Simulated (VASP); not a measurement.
# Zr8P15 (a cell with a defect) in VASP: single point with PBE

Aim: the single point of Zr8P15 (a cell with a defect) with PBE.

Program: VASP 6.6.1. These are calculated values, not measurements. Logs are shortened: lines on timing, memory, paths and dates and some standing lists are left out, and cuts for length are marked.

**1. The cell of the first run**

The cell holds a defect, 23 atoms: a = 6.570 Å, b = 7.104 Å, c = 8.844 Å, α = 90.00°, β = 90.00°, γ = 90.00°.

**2. Single point, PBE**

INCAR reads:

```
SYSTEM = Zr8P15
  PREC = Accurate
  ENCUT = 400
  EDIFF = 1E-6
  ISMEAR = -1
  SIGMA = 0.05
  LREAL = .FALSE.
  LASPH = .TRUE.
  NELM = 120
  ALGO = Normal
  ISIF = 2
  LWAVE = .FALSE.
  LCHARG = .FALSE.
  GGA = PE
  NBANDS = 102
  GGA_COMPAT = .FALSE.
```

KPOINTS reads:

```
regular mesh
0
G
  2 2 2
  0 0 0
```

POSCAR reads:

```
Zr8P15
1.0
    6.5698380000      0.0000000000      0.0000000000
    0.0000000000      7.1039080000      0.0000000000
    0.0000000000      0.0000000000      8.8442840000
Zr P
8 15
Direct
    0.2830692325      0.1227551089      0.1640940069
    0.2229044308      0.3764606749      0.6572458551
    0.7780302954      0.1095657489      0.3298635593
    0.7216598035      0.3886925337      0.8448291575
    0.2837318059      0.6222175175      0.1661257146
    0.2227194948      0.8679270621      0.6607495870
    0.7837675754      0.6227149901      0.3395163475
    0.7132338727      0.8812522628      0.8327059601
    0.8220711074      0.1982936716      0.6155747599
    0.5981209887      0.3709993147      0.1556509266
    0.3997785029      0.1301528680      0.8508099695
    0.0956440631      0.3706381051      0.3553703160
    0.8944010492      0.1290906357      0.0356078570
    0.3940771447      0.1192031203      0.4627273389
    0.1123510199      0.3736503907      0.9581259489
    0.9042111845      0.6312895663      0.6456613107
    0.5962833482      0.8645808758      0.1410170682
    0.4082245255      0.6236396924      0.8524929774
    0.1005338336      0.8755891827      0.3535924446
    0.8948340888      0.6341227955      0.0421797853
    0.6014824110      0.8711245979      0.5388981177
    0.4079281711      0.6112287772      0.4644631493
    0.1070020296      0.8786193459      0.9558231056
```

Potentials or basis: VASP PAW PBE potentials, release 64 (Zr_sv, P).

Run with:

```sh
cat potpaw_PBE.64/Zr_sv/POTCAR potpaw_PBE.64/P/POTCAR > POTCAR
mpirun -np 1 vasp_std > vasp.out
```

OUTCAR:

```text
SYSTEM = Zr8P15
   PREC = Accurate
   ENCUT = 400
   EDIFF = 1E-6
   ISMEAR = -1
   LREAL = .FALSE.
   LASPH = .TRUE.
   NELM = 120
   ISIF = 2
   GGA = PE

 ion  position               nearest neighbor table
   1  0.283  0.123  0.164-  19 2.71  10 2.72  12 2.73  14 2.74  17 2.76  23 2.78  15 2.78  13 2.80
                            11 2.88   5 3.55   5 3.56   3 3.57   3 3.63
   2  0.223  0.376  0.657-  22 2.68  11 2.71  18 2.75  14 2.75  15 2.76  16 2.77  12 2.80   9 2.94
                             6 3.49   6 3.61   4 3.67   4 3.69
   3  0.778  0.110  0.330-   9 2.62  10 2.69  17 2.69  19 2.70  13 2.72  21 2.76  14 2.78  12 2.80
                             7 3.46   1 3.57   1 3.63   7 3.65
   4  0.722  0.389  0.845-   9 2.53  18 2.65  20 2.72  16 2.74  13 2.75  15 2.76  11 2.80  10 2.87
                             8 3.50   8 3.61   2 3.67   2 3.69
   5  0.284  0.622  0.166-  17 2.69  19 2.73  10 2.73  12 2.74  22 2.76  20 2.78  15 2.79  23 2.85
                            18 2.89   1 3.55   1 3.56   7 3.63   7 3.63
   6  0.223  0.868  0.661-  16 2.69  21 2.71  18 2.72  23 2.72  14 2.74  11 2.77  22 2.80  19 2.83
                             2 3.49   8 3.56   2 3.61   8 3.68
   7  0.784  0.623  0.340-  22 2.71  10 2.71  12 2.72  20 2.73  17 2.75  19 2.75  21 2.77  16 2.82
                             3 3.46   5 3.63   5 3.63   3 3.65
   8  0.713  0.881  0.833-  21 2.70  11 2.72  18 2.72  16 2.73  13 2.78  23 2.81  20 2.82  17 2.84
                             9 3.04   4 3.50   6 3.56   4 3.61   6 3.68
   9  0.822  0.198  0.616-   4 2.53   3 2.62  21 2.82   2 2.94   8 3.04
  10  0.598  0.371  0.156-   3 2.69   7 2.71   1 2.72   5 2.73  13 2.81   4 2.87  20 2.88
  11  0.400  0.130  0.851-   2 2.71   8 2.72  15 2.73   6 2.77  23 2.78   4 2.80   1 2.88
  12  0.096  0.371  0.355-   7 2.72   1 2.73   5 2.74   2 2.80   3 2.80  14 2.82  22 2.84
  13  0.894  0.129  0.036-  15 2.35  23 2.37   3 2.72   4 2.75   8 2.78   1 2.80  10 2.81  17 2.87

  14  0.394  0.119  0.463-  21 2.33   1 2.74   6 2.74   2 2.75  19 2.77   3 2.78  12 2.82
  15  0.112  0.374  0.958-  13 2.35  20 2.45  11 2.73   4 2.76   2 2.76   1 2.78   5 2.79  18 2.79

  16  0.904  0.631  0.646-   6 2.69   8 2.73   4 2.74   2 2.77  21 2.78   7 2.82
  17  0.596  0.865  0.141-   5 2.69   3 2.69  20 2.70   7 2.75   1 2.76   8 2.84  13 2.87
  18  0.408  0.624  0.852-   4 2.65   6 2.72   8 2.72   2 2.75  15 2.79  23 2.83   5 2.89
  19  0.101  0.876  0.354-   3 2.70   1 2.71   5 2.73   7 2.75  14 2.77   6 2.83  22 2.93
  20  0.895  0.634  0.042-  23 2.35  15 2.45  17 2.70   4 2.72   7 2.73   5 2.78   8 2.82  10 2.88

  21  0.601  0.871  0.539-  14 2.33  22 2.34   8 2.70   6 2.71   3 2.76   7 2.77  16 2.78   9 2.82

  22  0.408  0.611  0.464-  21 2.34   2 2.68   7 2.71   5 2.76   6 2.80  12 2.84  19 2.93
  23  0.107  0.879  0.956-  20 2.35  13 2.37   6 2.72   1 2.78  11 2.78   8 2.81  18 2.83   5 2.85

  LATTYP: Found a simple orthorhombic cell.
 ALAT       =     6.5698380000
 B/A-ratio  =     1.0812911977
 C/A-ratio  =     1.3461951421

  Lattice vectors:

 A1 = (   6.5698380000,   0.0000000000,   0.0000000000)
 A2 = (   0.0000000000,   7.1039080000,   0.0000000000)
 A3 = (   0.0000000000,   0.0000000000,   8.8442840000)

Analysis of symmetry for initial positions (statically):
=====================================================================
 Subroutine PRICEL returns:
 Original cell was already a primitive cell.

 Routine SETGRP: Setting up the symmetry group for a
 simple orthorhombic supercell.

 Subroutine GETGRP returns: Found  1 space group operations
 (whereof  1 operations were pure point group operations)
 out of a pool of  8 trial point group operations.

The static configuration has the point symmetry C_1 .

Analysis of symmetry for dynamics (positions and initial velocities):
=====================================================================
 Subroutine PRICEL returns:
 Original cell was already a primitive cell.

 Routine SETGRP: Setting up the symmetry group for a
 simple orthorhombic supercell.

 Subroutine GETGRP returns: Found  1 space group operations
 (whereof  1 operations were pure point group operations)
 out of a pool of  8 trial point group operations.

The dynamic configuration has the point symmetry C_1 .

 Subroutine INISYM returns: Found  1 space group operations
 (whereof  1 operations are pure point group operations),
 and found     1 'primitive' translations

----------------------------------------------------------------------------------------

                                     Primitive cell

  volume of cell :     412.7762

  direct lattice vectors                    reciprocal lattice vectors
[... 66 lines left out ...]
 Generating k-lattice:

  Cartesian coordinates                     Fractional coordinates (reciprocal lattice)
     0.076105377  0.000000000  0.000000000     0.500000000  0.000000000  0.000000000
     0.000000000  0.070383794  0.000000000     0.000000000  0.500000000  0.000000000
     0.000000000  0.000000000  0.056533689     0.000000000  0.000000000  0.500000000

  Length of vectors
     0.076105377  0.070383794  0.056533689

  Shift w.r.t. Gamma in fractional coordinates (k-lattice)
     0.000000000  0.000000000  0.000000000

 Subroutine IBZKPT returns following result:
 ===========================================

 Found      8 irreducible k-points:

 Following reciprocal coordinates:
            Coordinates               Weight
  0.000000  0.000000  0.000000      1.000000
  0.500000  0.000000  0.000000      1.000000
  0.000000  0.500000  0.000000      1.000000
  0.500000  0.500000  0.000000      1.000000
  0.000000  0.000000  0.500000      1.000000
  0.500000  0.000000  0.500000      1.000000
  0.000000  0.500000  0.500000      1.000000
  0.500000  0.500000  0.500000      1.000000
   k-points           NKPTS =      8   k-points in BZ     NKDIM =      8   number of bands    NBANDS=    102
   number of dos      NEDOS =    301   number of ions     NIONS =     23
   total plane-waves  NPLWV = 138240
   dimension x,y,z NGX =    48 NGY =   48 NGZ =   60
   dimension x,y,z NGXF=    96 NGYF=   96 NGZF=  120
   ions per type =               8  15
   NGX,Y,Z   is equivalent  to a cutoff of  12.15, 11.23, 11.28 a.u.
   NGXF,Y,Z  is equivalent  to a cutoff of  24.29, 22.47, 22.56 a.u.
 SYSTEM =  Zr8P15
   PREC   = accura    normal or accurate (medium, high low for compatibility)
   ISTART =      0    job   : 0-new  1-cont  2-samecut
   ICHARG =      2    charge: 1-file 2-atom 10-const
   ISPIN  =      1    spin polarized calculation?
   LNONCOLLINEAR =      F non collinear calculations
   LSORBIT =      F    spin-orbit coupling
   LASPH  =      T    aspherical Exc in radial PAW
   ENCUT  =  400.0 eV  29.40 Ry    5.42 a.u.  10.71 11.58 14.42*2*pi/ulx,y,z
   NELM   =    120;   NELMIN=  2; NELMDL= -5     # of ELM steps
   EDIFF  = 0.1E-05   stopping-criterion for ELM
   LREAL  =      F    real-space projection
   EDIFFG = 0.1E-04   stopping-criterion for IOM
   NSW    =      0    number of steps for IOM
   IBRION =     -1    ionic relax: 0-MD 1-quasi-New 2-CG
   NFREE  =      0    steps in history (QN), initial steepest desc. (CG)
   ISIF   =      2    stress and relaxation
   ISYM   =      2    0-nonsym 1-usesym 2-fastsym
   POTIM  = 0.5000    time-step for ionic-motion
   TEBEG  =    0.0;   TEEND  =   0.0 temperature during run
   PSTRESS=    0.0 pullay stress
   NELECT =     171.0000    total number of electrons
   NUPDOWN=      -1.0000    fix difference up-down
   EMIN   =  10.00;   EMAX   =-10.00  energy-range for DOS
   EFERMI =   0.00;   METHOD = LEGACY
   ISMEAR =    -1;   SIGMA  =   0.05  broadening in eV -4-tet -1-fermi 0-gaus
   EFERMI_NEDOS =   21; number of points for ismear=-14 and -15
   IALGO  =     38    algorithm
   IMIX   =      4    mixing-type and parameters
     AMIX     =   0.40;   BMIX     =  1.00
     AMIX_MAG =   1.60;   BMIX_MAG =  1.00
  volume/ion in A,a.u.               =      17.95       121.11
  Fermi-wavevector in a.u.,A,eV,Ry     =   1.220399  2.306220 20.264172  1.489375
  Thomas-Fermi vector in A             =   2.355618
   LORBIT       =      0    0 simple, 1 ext, 2 COOP (PROOUT), +10 PAW based schemes
   GGA     = PE    functional components
   LHFCALC =     F    Hartree Fock is set to
   AEXX    =    0.0000 exact exchange contribution
   IVDW    =     0    specifies the selected vdW correction
   LEPSILON=     F    determine dielectric tensor
   LRPA    =     F    only Hartree local field effects (RPA)
 non-spin polarized calculation
  energy-cutoff  :      400.00
  volume of cell :      412.78
 maximum number of plane-waves:      7531
 NGX is ok and might be reduce to    48
   NGX = 21   NGY = 23   NGZ = 29

 number of electron     170.9999996 magnetization

 Free energy of the ion-electron system (eV)
  ---------------------------------------------------
  ext. energy  EPLUGINS =         0.00000000
  ---------------------------------------------------
  free energy    TOTEN  =      -170.33176447 eV

  energy without entropy =     -170.27601054  energy(sigma->0) =     -170.30388750

 E-fermi :   8.8766     XC(G=0): -11.0536

 val. band max:        8.8631249157   @ k =   0.0000   0.0000   0.0000
 cond. band min:       8.9432691099   @ k =   0.0000   0.5000   0.0000
 fundamental gap:      0.0801441942
 Fermi energy:         8.8766268958

 k-point     1 :       0.0000    0.0000    0.0000
  band No.  band energies     occupation
      1     -40.3246      2.00000
      2     -40.3045      2.00000
      3     -40.2754      2.00000
      4     -40.2433      2.00000
      5     -40.2417      2.00000
      6     -40.2241      2.00000
[... 789 lines left out ...]
     96      10.9905      0.00000
     97      11.0310      0.00000
 [bands above 97 left out]

------------------------ aborting loop because EDIFF is reached ----------------------------------------

  FORCE on cell =-STRESS in cart. coord.  units (eV):
  Direction    XX          YY          ZZ          XY          YZ          ZX
  --------------------------------------------------------------------------------------
  -------------------------------------------------------------------------------------
  Total      -11.4880502     -6.6859380     -8.8661143      0.0776579      1.7676193      0.7739821
  in kB      -44.5904894    -25.9512485    -34.4135311      0.3014267      6.8609561      3.0041861
  external PRESSURE =     -34.9850897 kB  Pullay stress =       0.0000000 kB

 VOLUME and BASIS-vectors are now :
 -----------------------------------------------------------------------------
  energy-cutoff  :      400.00
  volume of cell :      412.78
      direct lattice vectors                 reciprocal lattice vectors
     6.569838000  0.000000000  0.000000000     0.152210755  0.000000000  0.000000000
     0.000000000  7.103908000  0.000000000     0.000000000  0.140767589  0.000000000
     0.000000000  0.000000000  8.844284000     0.000000000  0.000000000  0.113067378

 POSITION                                       TOTAL-FORCE (eV/Angst)
 -----------------------------------------------------------------------------------
      1.85972      0.87204      1.45129        -0.014971      0.073169     -0.014790
      1.46445      2.67434      5.81287        -0.245324      0.004348     -0.072207
      5.11153      0.77835      2.91741        -0.091013      0.046226      0.004349
      4.74119      2.76124      7.47191        -0.006138     -0.011727     -0.099688
      1.86407      4.42018      1.46926         0.027726      0.032308     -0.043921
      1.46323      6.16567      5.84386        -0.170180      0.099861     -0.035041
[... 15 lines left out ...]
      2.68002      4.34211      4.10784        -0.055798      0.010846      0.038434
      0.70299      6.24163      8.45357        -0.063945      0.065464      0.036974
 -----------------------------------------------------------------------------------
    total drift:                                0.000255      0.000036      0.000280

  FREE ENERGIE OF THE ION-ELECTRON SYSTEM (eV)
  ---------------------------------------------------
  free  energy   TOTEN  =      -170.3317644660 eV

  energy  without entropy=     -170.2760105407  energy(sigma->0) =     -170.30388750
```

Run time: 10 min. Hardware: 1 thread of Oxide Virtual Turin-like, shared host; peak memory 0.4 GiB.

Results:

| Item | Value |
| --- | --- |
| Free energy | -170.3318 eV |
| Pressure | -3.5 GPa |
| Largest force | 1.677 eV/Å |
| Band gap on the k mesh | zero (an odd number of electrons rules out a gap without spin polarisation) |

Forces in eV/Å, atoms in the order of the input:
```
Zr  -0.015  0.073 -0.015
Zr  -0.245  0.004 -0.072
Zr  -0.091  0.046  0.004
Zr  -0.006 -0.012 -0.100
Zr   0.028  0.032 -0.044
Zr  -0.170  0.100 -0.035
Zr  -0.013  0.149 -0.028
Zr  -0.013  0.161 -0.072
P    1.103 -1.110  0.602
P    0.002  0.045  0.014
P   -0.041  0.090 -0.040
P   -0.119  0.059 -0.070
P   -0.016 -0.008  0.027
P   -0.087  0.026 -0.043
P   -0.044  0.028  0.031
P   -0.077  0.075 -0.003
P    0.007  0.083 -0.028
P   -0.001  0.016 -0.106
P    0.051  0.031 -0.053
P   -0.008 -0.037 -0.036
P   -0.123  0.073 -0.009
P   -0.056  0.011  0.038
P   -0.064  0.065  0.037
```

Caveat: the k points lie up to 0.48 Å⁻¹ apart, too coarse for converged energies and pressures of a metal.

The gap in the log of VASP goes by the Fermi energy; the results here count the filled bands.